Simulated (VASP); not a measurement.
# MoS2 (g.pb) in VASP: single point with PBEsol+D3(BJ)

Aim: the single point of MoS2 (g.pb) with PBEsol+D3(BJ).

Program: VASP 6.6.1. These are calculated values, not measurements. Logs are shortened: lines on timing, memory, paths and dates and some standing lists are left out, and cuts for length are marked.

### 1 The cell of the first run

The cell holds a slab with vacuum, 3 atoms: a = 3.117 Å, b = 3.117 Å, c = 25.028 Å, α = 90.00°, β = 90.00°, γ = 120.00°.

### 2 Single point, PBEsol+D3(BJ)

INCAR reads:

```
PREC     = Accurate       # precision mode
ENCUT    = 400            # plane-wave cutoff, eV
EDIFF    = 1E-6           # SCF threshold, eV
ISMEAR   = 0              # smearing method
SIGMA    = 0.04           # smearing width, eV
LREAL    = False          # projectors in reciprocal space
LASPH    = True           # aspherical terms in the spheres
NELM     = 120            # most SCF steps
ALGO     = Normal         # electronic algorithm
ISIF     = 2              # what is computed and relaxed
LWAVE    = False          # write WAVECAR
LCHARG   = False          # write CHGCAR
LDIPOL   = True         
IDIPOL   = 3            
DIPOL    = 0.5 0.5 0.622
GGA      = PS             # functional
IVDW     = 12             # dispersion correction
NBANDS   = 20             # bands
GGA_COMPAT= False        
NELMDL   = -8
```

KPOINTS reads:

```
regular mesh
0
Gamma
  12 12 1
```

POSCAR reads:

```
MoS2
1.0
    3.1168847373      0.0000000000      0.0000000000
   -1.5584423687      2.6993013631      0.0000000000
    0.0000000000      0.0000000000     25.0276861766
S Mo
2 1
Direct
    0.6666666667      0.3333333333      0.5568751503
    0.6666666667      0.3333333333      0.6852142048
    0.3333333333      0.6666666667      0.6230723610
```

Potentials or basis: VASP PAW PBE potentials, release 64 (S, Mo_sv).

The run is started by

```sh
$ cat potpaw_PBE.64/S/POTCAR potpaw_PBE.64/Mo_sv/POTCAR > POTCAR
$ mpirun -np 1 vasp_std > vasp.out
```

OUTCAR:

```text
PREC = Accurate
   ENCUT = 400
   EDIFF = 1E-6
   ISMEAR = 0
   LREAL = False
   LASPH = True
   NELM = 120
   ISIF = 2
   GGA = PS
   IVDW = 12
   NELMDL = -8
 IVDW          = 12

 ion  position               nearest neighbor table
   1  0.667  0.333  0.557-   3 2.45   3 2.45   3 2.45
   2  0.667  0.333  0.685-   3 2.38   3 2.38   3 2.38
   3  0.333  0.667  0.623-   2 2.38   2 2.38   2 2.38   1 2.45   1 2.45   1 2.45

  LATTYP: Found a hexagonal cell.
 ALAT       =     3.1168847373
 C/A-ratio  =     8.0297118071

  Lattice vectors:

 A1 = (   3.1168847373,   0.0000000000,   0.0000000000)
 A2 = (  -1.5584423687,   2.6993013631,   0.0000000000)
 A3 = (   0.0000000000,   0.0000000000,  25.0276861766)

Analysis of symmetry for initial positions (statically):
=====================================================================
 Subroutine PRICEL returns:
 Original cell was already a primitive cell.

 Routine SETGRP: Setting up the symmetry group for a
 hexagonal supercell.

 Subroutine GETGRP returns: Found  6 space group operations
 (whereof  6 operations were pure point group operations)
 out of a pool of 24 trial point group operations.

The static configuration has the point symmetry C_3v.

Analysis of symmetry for dynamics (positions and initial velocities):
=====================================================================
 Subroutine PRICEL returns:
 Original cell was already a primitive cell.

 Routine SETGRP: Setting up the symmetry group for a
 hexagonal supercell.

 Subroutine GETGRP returns: Found  6 space group operations
 (whereof  6 operations were pure point group operations)
 out of a pool of 24 trial point group operations.

The dynamic configuration has the point symmetry C_3v.

 Subroutine INISYM returns: Found  6 space group operations
 (whereof  6 operations are pure point group operations),
 and found     1 'primitive' translations

----------------------------------------------------------------------------------------

                                     Primitive cell

  volume of cell :     210.5682

  direct lattice vectors                    reciprocal lattice vectors
     3.116884737  0.000000000  0.000000000     0.320833167  0.185233115  0.000000000
    -1.558442369  2.699301363  0.000000000     0.000000000  0.370466230  0.000000000
     0.000000000  0.000000000 25.027686177     0.000000000  0.000000000  0.039955751

  length of vectors
     3.116884737  3.116884737 25.027686177     0.370466230  0.370466230  0.039955751

  position of ions in fractional coordinates (direct lattice)
     0.666666667  0.333333333  0.556875150
     0.666666667  0.333333333  0.685214205
     0.333333333  0.666666667  0.623072361

  ion indices of the primitive-cell ions
   primitive index   ion index
                 1           1
                 2           2
                 3           3

----------------------------------------------------------------------------------------

 KPOINTS: regular mesh

Automatic generation of k-mesh.
 Grid dimensions read from file:
 generate k-points for:   12   12    1

 Generating k-lattice:

  Cartesian coordinates                     Fractional coordinates (reciprocal lattice)
     0.026736097  0.015436093  0.000000000     0.083333333  0.000000000  0.000000000
     0.000000000  0.030872186  0.000000000     0.000000000  0.083333333  0.000000000
     0.000000000  0.000000000  0.039955751     0.000000000  0.000000000  1.000000000

  Length of vectors
     0.030872186  0.030872186  0.039955751

  Shift w.r.t. Gamma in fractional coordinates (k-lattice)
     0.000000000  0.000000000  0.000000000

 Subroutine IBZKPT returns following result:
 ===========================================

 Found     19 irreducible k-points:

 Following reciprocal coordinates:
            Coordinates               Weight
  0.000000  0.000000  0.000000      1.000000
  0.083333  0.000000  0.000000      6.000000
  0.166667  0.000000  0.000000      6.000000
  0.250000  0.000000  0.000000      6.000000
  0.333333  0.000000  0.000000      6.000000
  0.416667  0.000000  0.000000      6.000000
[... 11 lines left out ...]
  0.333333  0.250000  0.000000     12.000000
  0.333333  0.333333  0.000000      2.000000
   k-points           NKPTS =     19   k-points in BZ     NKDIM =     19   number of bands    NBANDS=     20
   number of dos      NEDOS =    301   number of ions     NIONS =      3
   total plane-waves  NPLWV =  67200
   dimension x,y,z NGX =    20 NGY =   20 NGZ =  168
   dimension x,y,z NGXF=    40 NGYF=   40 NGZF=  336
   ions per type =               2   1
   NGX,Y,Z   is equivalent  to a cutoff of  10.67, 10.67, 11.16 a.u.
   NGXF,Y,Z  is equivalent  to a cutoff of  21.33, 21.33, 22.32 a.u.
 SYSTEM =  unknown system
   PREC   = accura    normal or accurate (medium, high low for compatibility)
   ISTART =      0    job   : 0-new  1-cont  2-samecut
   ICHARG =      2    charge: 1-file 2-atom 10-const
   ISPIN  =      1    spin polarized calculation?
   LNONCOLLINEAR =      F non collinear calculations
   LSORBIT =      F    spin-orbit coupling
   LASPH  =      T    aspherical Exc in radial PAW
   ENCUT  =  400.0 eV  29.40 Ry    5.42 a.u.   5.08  5.08 40.81*2*pi/ulx,y,z
   NELM   =    120;   NELMIN=  2; NELMDL= -8     # of ELM steps
   EDIFF  = 0.1E-05   stopping-criterion for ELM
   LREAL  =      F    real-space projection
   EDIFFG = 0.1E-04   stopping-criterion for IOM
   NSW    =      0    number of steps for IOM
   IBRION =     -1    ionic relax: 0-MD 1-quasi-New 2-CG
   NFREE  =      0    steps in history (QN), initial steepest desc. (CG)
   ISIF   =      2    stress and relaxation
   ISYM   =      2    0-nonsym 1-usesym 2-fastsym
   POTIM  = 0.5000    time-step for ionic-motion
   TEBEG  =    0.0;   TEEND  =   0.0 temperature during run
   PSTRESS=    0.0 pullay stress
   NELECT =      26.0000    total number of electrons
   NUPDOWN=      -1.0000    fix difference up-down
   EMIN   =  10.00;   EMAX   =-10.00  energy-range for DOS
   EFERMI =   0.00;   METHOD = LEGACY
   ISMEAR =     0;   SIGMA  =   0.04  broadening in eV -4-tet -1-fermi 0-gaus
   EFERMI_NEDOS =   21; number of points for ismear=-14 and -15
   IALGO  =     38    algorithm
   IMIX   =      4    mixing-type and parameters
     AMIX     =   0.40;   BMIX     =  1.00
     AMIX_MAG =   1.60;   BMIX_MAG =  1.00
  volume/ion in A,a.u.               =      70.19       473.66
  Fermi-wavevector in a.u.,A,eV,Ry     =   0.815208  1.540519  9.041939  0.664564
  Thomas-Fermi vector in A             =   1.925254
   LORBIT       =      0    0 simple, 1 ext, 2 COOP (PROOUT), +10 PAW based schemes
   GGA     = PS    functional components
   LHFCALC =     F    Hartree Fock is set to
   AEXX    =    0.0000 exact exchange contribution
   IVDW    =    12    specifies the selected vdW correction
   LEPSILON=     F    determine dielectric tensor
   LRPA    =     F    only Hartree local field effects (RPA)
 non-spin polarized calculation
 Gauss-broadening in eV      SIGMA  =   0.04
  energy-cutoff  :      400.00
  volume of cell :      210.57
 maximum number of plane-waves:      3863
   NGX = 11   NGY = 11   NGZ = 81

 dipolmoment           0.000000      0.000000     -0.003746 electrons x Angstroem

 number of electron      26.0000001 magnetization

 dipolmoment           0.000000      0.000000      0.002914 electrons x Angstroem

 Free energy of the ion-electron system (eV)
  ---------------------------------------------------
  ext. energy  EPLUGINS =         0.00000000
  ---------------------------------------------------
  free energy    TOTEN  =       -23.35117922 eV

  energy without entropy =      -23.35117922  energy(sigma->0) =      -23.35117922

 E-fermi :  -2.3322     XC(G=0):  -3.1586

 val. band max:       -2.6416200926   @ k =   0.3333   0.3333   0.0000
 cond. band min:      -0.9109757985   @ k =   0.1667   0.1667   0.0000
 fundamental gap:      1.7306442941
 Fermi energy:        -2.3322426475

 k-point     1 :       0.0000    0.0000    0.0000
  band No.  band energies     occupation
      1     -63.3648      2.00000
      2     -37.5829      2.00000
      3     -37.2817      2.00000
      4     -37.2817      2.00000
      5     -16.8464      2.00000
      6     -15.6230      2.00000
[... 12 lines left out ...]
     19       2.9309      0.00000
     20       3.3706      0.00000

 k-point     2 :       0.0833    0.0000    0.0000
  band No.  band energies     occupation
      1     -63.3615      2.00000
      2     -37.5769      2.00000
      3     -37.3130      2.00000
      4     -37.2888      2.00000
      5     -16.7350      2.00000
      6     -15.5710      2.00000
[... 12 lines left out ...]
     19       3.0762      0.00000
     20       3.5309      0.00000

 k-point     3 :       0.1667    0.0000    0.0000
  band No.  band energies     occupation
      1     -63.3525      2.00000
      2     -37.5601      2.00000
      3     -37.3981      2.00000
      4     -37.3081      2.00000
      5     -16.4170      2.00000
      6     -15.4226      2.00000
[... 12 lines left out ...]
     19       3.4934      0.00000
     20       3.9620      0.00000

 k-point     4 :       0.2500    0.0000    0.0000
  band No.  band energies     occupation
      1     -63.3402      2.00000
      2     -37.5376      2.00000
      3     -37.5123      2.00000
      4     -37.3345      2.00000
      5     -15.9430      2.00000
      6     -15.2011      2.00000
[... 314 lines left out ...]
 k-point    18 :       0.3333    0.2500    0.0000
  band No.  band energies     occupation
      1     -63.3109      2.00000
      2     -37.6577      2.00000
      3     -37.5203      2.00000
      4     -37.4825      2.00000
      5     -14.6367      2.00000
      6     -14.4178      2.00000
[... 12 lines left out ...]
     19       5.5871      0.00000
     20       6.6843      0.00000

 k-point    19 :       0.3333    0.3333    0.0000
  band No.  band energies     occupation
      1     -63.3093      2.00000
      2     -37.6216      2.00000
      3     -37.5756      2.00000
      4     -37.4793      2.00000
      5     -14.5712      2.00000
      6     -14.3386      2.00000
[... 12 lines left out ...]
     19       4.8121      0.00000
     20       6.9830      0.00000

------------------------ aborting loop because EDIFF is reached ----------------------------------------

 vacuum level on the upper side and lower side of the slab       (xc-potential included)         0.022        -0.039

 Edisp (eV)   -0.74540

 E8    (eV) :    -0.4888

  FORCE on cell =-STRESS in cart. coord.  units (eV):
  Direction    XX          YY          ZZ          XY          YZ          ZX
  --------------------------------------------------------------------------------------
  -------------------------------------------------------------------------------------
  Total      -0.86075    -0.86075    -2.54014     0.00000     0.00000     0.00000
  in kB      -6.54933    -6.54933   -19.32751     0.00000     0.00000     0.00000
  external pressure =      -10.81 kB  Pullay stress =        0.00 kB

 VOLUME and BASIS-vectors are now :
 -----------------------------------------------------------------------------
  energy-cutoff  :      400.00
  volume of cell :      210.57
      direct lattice vectors                 reciprocal lattice vectors
     3.116884737  0.000000000  0.000000000     0.320833167  0.185233115  0.000000000
    -1.558442369  2.699301363  0.000000000     0.000000000  0.370466230  0.000000000
     0.000000000  0.000000000 25.027686177     0.000000000  0.000000000  0.039955751

 POSITION                                       TOTAL-FORCE (eV/Angst)
 -----------------------------------------------------------------------------------
      1.55844      0.89977     13.93730         0.000000     -0.000000      1.465766
      1.55844      0.89977     17.14933         0.000000     -0.000000      0.002298
     -0.00000      1.79953     15.59406        -0.000000      0.000000     -1.468064
 -----------------------------------------------------------------------------------
    total drift:                                0.000001     -0.000001     -0.000153

  FREE ENERGIE OF THE ION-ELECTRON SYSTEM (eV)
  ---------------------------------------------------
  free  energy   TOTEN  =       -24.0965840424 eV

  energy  without entropy=      -24.0965840424  energy(sigma->0) =      -24.09658404

 vacuum level on the upper side and lower side of the slab         3.235         3.173
```

Wall time 3 min (1 thread of AMD EPYC 7R13, shared host); peak memory 0.24 GiB.

What came out:

```
Free energy                : -24.0966 eV
Largest force              : 1.468 eV/Å
Band gap on the k mesh     : 1.73 eV, indirect (least direct gap 1.97 eV)
Dispersion energy per atom : -0.248 eV
```

Forces on the atoms (eV/Å):
```
S    0.000  0.000  1.466
S    0.000  0.000  0.002
Mo   0.000  0.000 -1.468
```

Caveat: the PAW data sets were made with another functional, which shifts forces and pressure a little.
